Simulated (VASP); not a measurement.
# GaAs (R3m) in VASP: G0W0 quasiparticle levels with PBE

Aim: the G0W0 quasiparticle levels of GaAs with PBE.

Program: VASP 6.6.1. These are calculated values, not measurements. Logs are shortened: lines on timing, memory, paths and dates and some standing lists are left out, and cuts for length are marked.

## 1. The cell of the first run

Symmetry: R3m, No. 160, trigonal system. Conventional cell: a = 3.846 Å, b = 3.846 Å, c = 9.994 Å, α = 90.00°, β = 90.00°, γ = 120.00°. Ga (site symmetry 3m) has 4 As at 2.39 to 2.44 Å within 3.2 Å. As (site symmetry 3m) has 4 Ga at 2.39 to 2.44 Å within 3.2 Å.

## 2. G0W0 quasiparticle levels, PBE

POSCAR reads:

```
GaAs
1.0
    0.1100864723      2.8298481639      2.8298481639
    2.8298481639      0.1100864723      2.8298481639
    2.8298481639      2.8298481639      0.1100864723
Ga As
1 1
Direct
    0.0028271309      0.0028271309      0.0028271309
    0.2471728691      0.2471728691      0.2471728691
```

INCAR.step1 reads:

```
PREC = Accurate
ENCUT = 500
EDIFF = 1E-8
ISMEAR = 0
SIGMA = 0.01
LREAL = False
LASPH = True
NELM = 80
ALGO = Normal
LWAVE = True
LCHARG = False
GGA = PE
```

INCAR.step2 reads:

```
PREC = Accurate
ENCUT = 500
EDIFF = 1E-8
ISMEAR = 0
SIGMA = 0.01
LREAL = False
LASPH = True
NELM = 1
ALGO = Exact
LWAVE = True
LCHARG = False
GGA = PE
NBANDS = 187
LOPTICS = True
ISTART = 1
```

INCAR.step3 reads:

```
PREC = Accurate
ENCUT = 500
EDIFF = 1E-8
ISMEAR = 0
SIGMA = 0.01
LREAL = False
LASPH = True
ALGO = EVGW0
LWAVE = False
LCHARG = False
GGA = PE
NELMGW = 1
NBANDS = 187
ENCUTGW = 150.0
NOMEGA = 96
PRECFOCK = Fast
ISTART = 1
NBANDSGW = 17
OMEGAMAX = 20
```

KPOINTS reads:

```
Automatic mesh
0
Gamma
  4 4 4
```

Potentials or basis: VASP PAW PBE potentials, release 64 (Ga_d_GW, As_GW).

Launch:

```sh
> cat potpaw_PBE.64/Ga_d_GW/POTCAR potpaw_PBE.64/As_GW/POTCAR > POTCAR
> cp INCAR.step1 INCAR
> mpirun -np 1 vasp_std > vasp.out
> cp INCAR.step2 INCAR
> mpirun -np 1 vasp_std > vasp.out
> cp INCAR.step3 INCAR
> mpirun -np 1 vasp_std > vasp.out
```

OUTCAR:

```text
PREC = Accurate
   ENCUT = 500
   EDIFF = 1E-8
   ISMEAR = 0
   LREAL = False
   LASPH = True
   GGA = PE
   NELMGW = 1
   ENCUTGW = 150.0
   PRECFOCK = Fast
   ISTART = 1

 ion  position               nearest neighbor table
   1  0.003  0.003  0.003-   2 2.39   2 2.39   2 2.39   2 2.44
   2  0.247  0.247  0.247-   1 2.39   1 2.39   1 2.39   1 2.44

  LATTYP: Found a trigonal (rhomboedric) cell.
 ALAT       =     4.0035234847
 COS(alpha) =     0.5384944333

  Lattice vectors:

 A1 = (   0.1100864723,   2.8298481639,   2.8298481639)
 A2 = (   2.8298481639,   0.1100864723,   2.8298481639)
 A3 = (   2.8298481639,   2.8298481639,   0.1100864723)

Analysis of symmetry for initial positions (statically):
=====================================================================
 Subroutine PRICEL returns:
 Original cell was already a primitive cell.

 Routine SETGRP: Setting up the symmetry group for a
 trigonal (rhombohedral) supercell.

 Subroutine GETGRP returns: Found  6 space group operations
 (whereof  6 operations were pure point group operations)
 out of a pool of 12 trial point group operations.

The static configuration has the point symmetry C_3v.

Analysis of symmetry for dynamics (positions and initial velocities):
=====================================================================
 Subroutine PRICEL returns:
 Original cell was already a primitive cell.

 Routine SETGRP: Setting up the symmetry group for a
 trigonal (rhombohedral) supercell.

 Subroutine GETGRP returns: Found  6 space group operations
 (whereof  6 operations were pure point group operations)
 out of a pool of 12 trial point group operations.

The dynamic configuration has the point symmetry C_3v.

 Subroutine INISYM returns: Found  6 space group operations
 (whereof  6 operations are pure point group operations),
 and found     1 'primitive' translations

----------------------------------------------------------------------------------------

                                     Primitive cell

  volume of cell :      42.6797

  direct lattice vectors                    reciprocal lattice vectors
     0.110086472  2.829848164  2.829848164    -0.187347265  0.180332007  0.180332007
     2.829848164  0.110086472  2.829848164     0.180332007 -0.187347265  0.180332007
     2.829848164  2.829848164  0.110086472     0.180332007  0.180332007 -0.187347265

  length of vectors
     4.003523485  4.003523485  4.003523485     0.316446304  0.316446304  0.316446304

  position of ions in fractional coordinates (direct lattice)
     0.002827131  0.002827131  0.002827131
     0.247172869  0.247172869  0.247172869

  ion indices of the primitive-cell ions
   primitive index   ion index
                 1           1
                 2           2

----------------------------------------------------------------------------------------

 KPOINTS: Automatic mesh

Automatic generation of k-mesh.
 Grid dimensions read from file:
 generate k-points for:    4    4    4

 Generating k-lattice:

  Cartesian coordinates                     Fractional coordinates (reciprocal lattice)
    -0.046836816  0.045083002  0.045083002     0.250000000  0.000000000 -0.000000000
     0.045083002 -0.046836816  0.045083002     0.000000000  0.250000000 -0.000000000
     0.045083002  0.045083002 -0.046836816     0.000000000  0.000000000  0.250000000

  Length of vectors
     0.079111576  0.079111576  0.079111576

  Shift w.r.t. Gamma in fractional coordinates (k-lattice)
     0.000000000  0.000000000  0.000000000

 Subroutine IBZKPT returns following result:
 ===========================================

 Found     13 irreducible k-points:

 Following reciprocal coordinates:
            Coordinates               Weight
  0.000000  0.000000  0.000000      1.000000
  0.250000 -0.000000 -0.000000      6.000000
  0.500000 -0.000000 -0.000000      3.000000
  0.250000  0.250000  0.000000      6.000000
  0.500000  0.250000  0.000000     12.000000
 -0.250000  0.250000  0.000000      6.000000
  0.500000  0.500000  0.000000      3.000000
  0.250000  0.250000  0.250000      2.000000
  0.500000  0.250000  0.250000      6.000000
 -0.250000  0.250000  0.250000      6.000000
  0.500000  0.500000  0.250000      6.000000
 -0.250000  0.500000  0.250000      6.000000
  0.500000  0.500000  0.500000      1.000000
   k-points           NKPTS =     13   k-points in BZ     NKDIM =     64   number of bands    NBANDS=    187
   number of dos      NEDOS =    301   number of ions     NIONS =      2
   total plane-waves  NPLWV =  27000
   dimension x,y,z NGX =    30 NGY =   30 NGZ =   30
   dimension x,y,z NGXF=    60 NGYF=   60 NGZF=   60
   ions per type =               1   1
   NGX,Y,Z   is equivalent  to a cutoff of  12.46, 12.46, 12.46 a.u.
   NGXF,Y,Z  is equivalent  to a cutoff of  24.91, 24.91, 24.91 a.u.
 SYSTEM =  unknown system
   PREC   = accura    normal or accurate (medium, high low for compatibility)
   ISTART =      1    job   : 0-new  1-cont  2-samecut
   ICHARG =      0    charge: 1-file 2-atom 10-const
   ISPIN  =      1    spin polarized calculation?
   LNONCOLLINEAR =      F non collinear calculations
   LSORBIT =      F    spin-orbit coupling
   LASPH  =      T    aspherical Exc in radial PAW
   ENCUT  =  500.0 eV  36.75 Ry    6.06 a.u.   7.30  7.30  7.30*2*pi/ulx,y,z
   NELM   =     60;   NELMIN=  2; NELMDL=  0     # of ELM steps
   EDIFF  = 0.1E-07   stopping-criterion for ELM
   LREAL  =      F    real-space projection
   EDIFFG = 0.1E-06   stopping-criterion for IOM
   NSW    =      0    number of steps for IOM
   IBRION =     -1    ionic relax: 0-MD 1-quasi-New 2-CG
   NFREE  =      0    steps in history (QN), initial steepest desc. (CG)
   ISIF   =      0    stress and relaxation
   ISYM   =      3    0-nonsym 1-usesym 2-fastsym
   POTIM  = 0.5000    time-step for ionic-motion
   TEBEG  =    0.0;   TEEND  =   0.0 temperature during run
   PSTRESS=    0.0 pullay stress
   NELECT =      18.0000    total number of electrons
   NUPDOWN=      -1.0000    fix difference up-down
   EMIN   =  10.00;   EMAX   =-10.00  energy-range for DOS
   EFERMI =   0.00;   METHOD = LEGACY
   ISMEAR =     0;   SIGMA  =   0.01  broadening in eV -4-tet -1-fermi 0-gaus
   EFERMI_NEDOS =   21; number of points for ismear=-14 and -15
   IALGO  =     38    algorithm
   IMIX   =      4    mixing-type and parameters
     AMIX     =   0.40;   BMIX     =  1.00
     AMIX_MAG =   1.60;   BMIX_MAG =  1.00
  volume/ion in A,a.u.               =      21.34       144.01
  Fermi-wavevector in a.u.,A,eV,Ry     =   1.227699  2.320015 20.507315  1.507245
  Thomas-Fermi vector in A             =   2.362653
   LORBIT       =      0    0 simple, 1 ext, 2 COOP (PROOUT), +10 PAW based schemes
   GGA     = PE    functional components
   LHFCALC =     T    Hartree Fock is set to
   PRECFOCK=fast      Normal, Fast or Accurate (Low or Medium for compatibility)
   ENCUT4O =  -1.0   cutoff for four orbital integrals eV
   NKREDX  =     1    reduce k-point grid by
   NKREDY  =     1    reduce k-point grid by
   NKREDZ  =     1    reduce k-point grid by
   AEXX    =    1.0000 exact exchange contribution
   HFSCREEN=    0.0000 screening length (either q_TF or 0.3 A-1)
   HFSCREENC=   0.0000 screening length for correlation (either q_TF or 0.3 A-1)
   ENCUTFOCK=  -1.0 apply spherical cutoff to Coloumb kernel
   IVDW    =     0    specifies the selected vdW correction
   LEPSILON=     F    determine dielectric tensor
   LRPA    =     F    only Hartree local field effects (RPA)
   LRPAFORCE           =     F    calculate RPA forces
   ENCUTGW             = 150.0    cutoff for response function in eV
   ENCUTGWSOFT         = 120.0    soft cutoff for Coulomb kernel in GW response function in eV
   ENCUTLF             =  -1.0    cutoff for local field effects
   NELMGW              =     1    number of iterations in solving QP/BSE equation
   NELMHF              =     1    number of iterations in the inner HF iteration
   NKREDLFX            =     1    NKREDLFY  =   1   NKREDLFZ  =   1
 non-spin polarized calculation
 Gauss-broadening in eV      SIGMA  =   0.01
  energy-cutoff  :      500.00
  volume of cell :       42.68
 maximum number of plane-waves:      1092
 NGX is ok and might be reduce to    30
  NGX = 16; NGY = 16; NGZ = 16
   NGX = 15   NGY = 15   NGZ = 15
 maximum number of plane-waves:       186

 QP shifts <psi_nk| G(iteration)W_0 |psi_nk>: iteration 1
 for sc-GW calculations column KS-energies equals QP-energies in previous step
 and V_xc(KS)=  KS-energies - (<T + V_ion + V_H > + <T+V_H+V_ion>^1  + <V_x>^1)

 k-point   1 :       0.0000    0.0000    0.0000
  band No.  KS-energies  QP-energies   sigma(KS)   V_xc(KS)     V^pw_x(r,r')   Z            occupation Imag(sigma)

      1     -10.5254     -12.7579     -24.9990     -21.6918     -35.0052       0.6750       2.0000       0.1901
      2     -10.5254     -12.7579     -24.9990     -21.6918     -35.0052       0.6750       2.0000       0.1901
      3     -10.5254     -12.7579     -24.9990     -21.6918     -35.0052       0.6750       2.0000       0.1901
      4     -10.4334     -12.6949     -25.1467     -21.8081     -35.1323       0.6774       2.0000       0.1604
      5     -10.4334     -12.6949     -25.1467     -21.8081     -35.1323       0.6774       2.0000       0.1604
      6      -8.7077      -9.1494     -11.9183     -11.2130     -18.2959       0.6262       2.0000       0.9020
[... 9 lines left out ...]
     16      14.6799      14.5926     -10.1712     -10.0542      -4.6674       0.7465       0.0000      -0.2722
     17      16.0038      15.7722      -8.2649      -7.9581      -2.3227       0.7551       0.0000      -0.4147

 k-point   2 :       0.2500   -0.0000   -0.0000
  band No.  KS-energies  QP-energies   sigma(KS)   V_xc(KS)     V^pw_x(r,r')   Z            occupation Imag(sigma)

      1     -10.5834     -12.7530     -24.6122     -21.3888     -34.5470       0.6731       2.0000       0.2122
      2     -10.5116     -12.7455     -25.0259     -21.7163     -35.0344       0.6750       2.0000       0.1876
      3     -10.5116     -12.7455     -25.0259     -21.7163     -35.0344       0.6750       2.0000       0.1876
      4     -10.4352     -12.6912     -25.1413     -21.8051     -35.1292       0.6762       2.0000       0.1604
      5     -10.4313     -12.6907     -25.1507     -21.8120     -35.1406       0.6768       2.0000       0.1606
      6      -7.9248      -8.4232     -12.4054     -11.6574     -18.6048       0.6663       2.0000       0.8634
[... 9 lines left out ...]
     16      13.8354      13.6920      -9.6014      -9.4106      -4.2058       0.7516       0.0000      -0.2528
     17      17.0040      16.9403      -9.2745      -9.1890      -3.0632       0.7455       0.0000      -0.5042

 k-point   3 :       0.5000   -0.0000   -0.0000
  band No.  KS-energies  QP-energies   sigma(KS)   V_xc(KS)     V^pw_x(r,r')   Z            occupation Imag(sigma)

      1     -10.6303     -12.7683     -24.4071     -21.2288     -34.3064       0.6727       2.0000       0.2241
      2     -10.5022     -12.7373     -25.0391     -21.7281     -35.0454       0.6751       2.0000       0.1857
      3     -10.5022     -12.7373     -25.0391     -21.7281     -35.0454       0.6751       2.0000       0.1857
      4     -10.4320     -12.6874     -25.1499     -21.8176     -35.1468       0.6769       2.0000       0.1617
      5     -10.4236     -12.6849     -25.1698     -21.8321     -35.1708       0.6775       2.0000       0.1617
      6      -6.6680      -7.1719     -13.0746     -12.3370     -18.9038       0.6833       2.0000       0.7313
[... 9 lines left out ...]
     16      17.2154      17.1475      -9.9686      -9.8778      -3.6938       0.7477       0.0000      -0.5426
     17      17.3214      17.2610      -9.9721      -9.8905      -3.6453       0.7410       0.0000      -0.5166

 k-point   4 :       0.2500    0.2500    0.0000
  band No.  KS-energies  QP-energies   sigma(KS)   V_xc(KS)     V^pw_x(r,r')   Z            occupation Imag(sigma)

      1     -10.6033     -12.7636     -24.5693     -21.3568     -34.5009       0.6725       2.0000       0.2130
      2     -10.4978     -12.7397     -25.0691     -21.7518     -35.0873       0.6758       2.0000       0.1887
      3     -10.4956     -12.7331     -25.0589     -21.7470     -35.0724       0.6756       2.0000       0.1843
      4     -10.4485     -12.6956     -25.0934     -21.7624     -35.0707       0.6746       2.0000       0.1625
      5     -10.4257     -12.6858     -25.1601     -21.8236     -35.1544       0.6774       2.0000       0.1597
      6      -7.6978      -8.1816     -12.4359     -11.7056     -18.5644       0.6625       2.0000       0.8441
[... 142 lines left out ...]
      2     -10.4874     -12.7285     -25.0684     -21.7534     -35.0801       0.6760       2.0000       0.1822
      3     -10.4849     -12.7316     -25.0961     -21.7771     -35.1190       0.6769       2.0000       0.1875
      4     -10.4485     -12.6952     -25.0976     -21.7702     -35.0793       0.6752       2.0000       0.1624
      5     -10.4266     -12.6828     -25.1542     -21.8227     -35.1496       0.6772       2.0000       0.1598
      6      -6.5856      -7.0673     -12.9723     -12.2598     -18.7452       0.6760       2.0000       0.7100
[... 9 lines left out ...]
     16      17.2877      17.3771     -10.5243     -10.6446      -3.9841       0.7429       0.0000      -0.6278
     17      17.9457      17.7817      -8.7308      -8.5122      -2.6240       0.7505       0.0000      -0.5174

 k-point  12 :      -0.2500    0.5000    0.2500
  band No.  KS-energies  QP-energies   sigma(KS)   V_xc(KS)     V^pw_x(r,r')   Z            occupation Imag(sigma)

      1     -10.6440     -12.7699     -24.4085     -21.2399     -34.3195       0.6709       2.0000       0.2240
      2     -10.4895     -12.7346     -25.0824     -21.7640     -35.0983       0.6766       2.0000       0.1830
      3     -10.4726     -12.7133     -25.0902     -21.7753     -35.1049       0.6760       2.0000       0.1805
      4     -10.4468     -12.6977     -25.1181     -21.7867     -35.1076       0.6757       2.0000       0.1631
      5     -10.4284     -12.6822     -25.1457     -21.8138     -35.1408       0.6764       2.0000       0.1601
      6      -5.8580      -6.3175     -13.3017     -12.6393     -18.8787       0.6937       2.0000       0.6432
[... 9 lines left out ...]
     16      18.1797      18.1211      -9.9747      -9.8965      -3.5747       0.7496       0.0000      -0.6243
     17      18.8409      18.8366     -10.3095     -10.3038      -3.7046       0.7374       0.0000      -0.6535

 k-point  13 :       0.5000    0.5000    0.5000
  band No.  KS-energies  QP-energies   sigma(KS)   V_xc(KS)     V^pw_x(r,r')   Z            occupation Imag(sigma)

      1     -10.6045     -12.7475     -24.4560     -21.2709     -34.3569       0.6728       2.0000       0.2170
      2     -10.5039     -12.7416     -25.0456     -21.7321     -35.0581       0.6753       2.0000       0.1890
      3     -10.5039     -12.7416     -25.0456     -21.7321     -35.0581       0.6753       2.0000       0.1890
      4     -10.4314     -12.6851     -25.1479     -21.8187     -35.1424       0.6769       2.0000       0.1610
      5     -10.4314     -12.6851     -25.1479     -21.8187     -35.1424       0.6769       2.0000       0.1610
      6      -6.9929      -7.4897     -12.9878     -12.2411     -18.8980       0.6653       2.0000       0.7384
[... 9 lines left out ...]
     16      16.3160      16.2568      -9.8522      -9.7731      -3.6568       0.7489       0.0000      -0.4886
     17      17.1969      17.3788     -10.5021     -10.7491      -3.8896       0.7365       0.0000      -0.6356
```

Wall time 11 min (1 thread of AMD EPYC 7R43 (Zen 3), shared host); peak memory 0.5 GiB.

What came out:

| Item | Value |
| --- | --- |
| Quasiparticle gap | 1.28 eV |
| Least direct quasiparticle gap | 1.47 eV |
| Band gap of the starting levels on the mesh | 0.58 eV |
| Least direct gap of the starting levels on the mesh | 0.58 eV |

Caveat: the k points lie up to 0.50 Å⁻¹ apart; bands, screening cutoff and mesh are small and nothing is extrapolated, so the quasiparticle values aren't converged.
